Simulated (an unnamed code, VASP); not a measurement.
## Two plane-wave programs on InSe

INCAR

```
ALGO = Normal
EDIFF = 1E-7
EDIFFG = -0.005
ENCUT = 600
GGA = CA
IBRION = 2
ISIF = 3
ISMEAR = 0
KPAR = 4
LASPH = T
LCHARG = F
LREAL = F
LWAVE = F
NELM = 80
NSW = 70
PREC = Accurate
SIGMA = 0.02
```

The input KPOINTS:

```
k-points
0
Gamma
  12 12 2
```

The input POSCAR:

```
InSe
1.0
    4.0317714946      0.0000000000      0.0000000000
   -2.0158857473      3.4916165366      0.0000000000
    0.0000000000      0.0000000000     16.7623716164
In Se
4 4
Direct
    0.3333333333      0.6666666667      0.1666581957
    0.6666666667      0.3333333333      0.6666581957
    0.3333333333      0.6666666667      0.3333418043
    0.6666666667      0.3333333333      0.8333418043
    0.3333333333      0.6666666667      0.5898711349
    0.6666666667      0.3333333333      0.0898711349
    0.3333333333      0.6666666667      0.9101288651
    0.6666666667      0.3333333333      0.4101288651
```

Input for the unnamed code:

```yaml
crystal:
  lattice:
    - [4.0317714946, 0.0, 0.0]
    - [-2.0158857473, 3.4916165366, 0.0]
    - [0.0, 0.0, 16.7623716164]
  atoms:
    - { symbol: In, position: [0.3333333333, 0.6666666667, 0.1666581957] }
    - { symbol: In, position: [0.6666666667, 0.3333333333, 0.6666581957] }
    - { symbol: In, position: [0.3333333333, 0.6666666667, 0.3333418043] }
    - { symbol: In, position: [0.6666666667, 0.3333333333, 0.8333418043] }
    - { symbol: Se, position: [0.3333333333, 0.6666666667, 0.5898711349] }
    - { symbol: Se, position: [0.6666666667, 0.3333333333, 0.0898711349] }
    - { symbol: Se, position: [0.3333333333, 0.6666666667, 0.9101288651] }
    - { symbol: Se, position: [0.6666666667, 0.3333333333, 0.4101288651] }
basis:
  ecutwfc: 420
kpoints:
  mp_grid: { grid: [12, 12, 2] }
hamiltonian:
  xc: lda
scf:
  occupations: { method: gaussian, width: 0.02 }
output:
  forces: true
  stress: true
  eigenvalues: true
relax:
  adjacent_minimum: "off"
  f_tol: 0.005
  max_steps: 50
  cell: { stress_tol: 0.05 }
```

Alike in both runs: task relaxation of cell and atoms; functional LDA; k mesh 12 × 12 × 2; occupations gaussian, width 0.02 eV; no spin polarisation.

```csv
,VASP,unnamed code
version,VASP 6.6.1,unnamed code
potentials or method,"VASP PAW LDA potentials, release 64 (In_d, Se)","scalar-relativistic, plane waves, PAW"
plane-wave cutoff (eV),600,420
valence electrons in the cell,76,116
```

|  | VASP | unnamed code | unnamed code less VASP |
| --- | --- | --- | --- |
| gap on the k mesh at the Fermi level, each at its own relaxed structure (eV) | 0.29 | 0.28 | -0.010 |
| relaxed volume (Å³/atom) | 28.11 | 28.04 | -0.068 |
| relaxed length of the cell vector where the two differ most in proportion (Å) | 16.480 | 16.464 | -0.0164 |

LDA's correlation is that of Perdew and Zunger in VASP and of Perdew and Wang (1992) in the unnamed code. VASP's potentials hold 76 valence electrons a cell and the unnamed code's 116, so a difference there can come from the potentials and not from the codes.

Cost of the runs:

|  | unnamed code | VASP |
| --- | --- | --- |
| wall time | 45 s | not given |
| run on | 4 threads | 4 cores (one MPI rank each) |
| processor | Intel Xeon Platinum 8488C (Sapphire Rapids) | virtual AMD Turin |
| launch command | `dft run input.yaml --threads 4 --pin off --max-ram 10240MiB --backend cpu --events-out ev --progress --plain --runs-dir out` | `mpirun -np 4 vasp_std > vasp.out` |

Each run was timed once on a shared host, so it is rough. The unnamed code's time covers its whole relaxation, of 7 steps. The unnamed code was a development build.
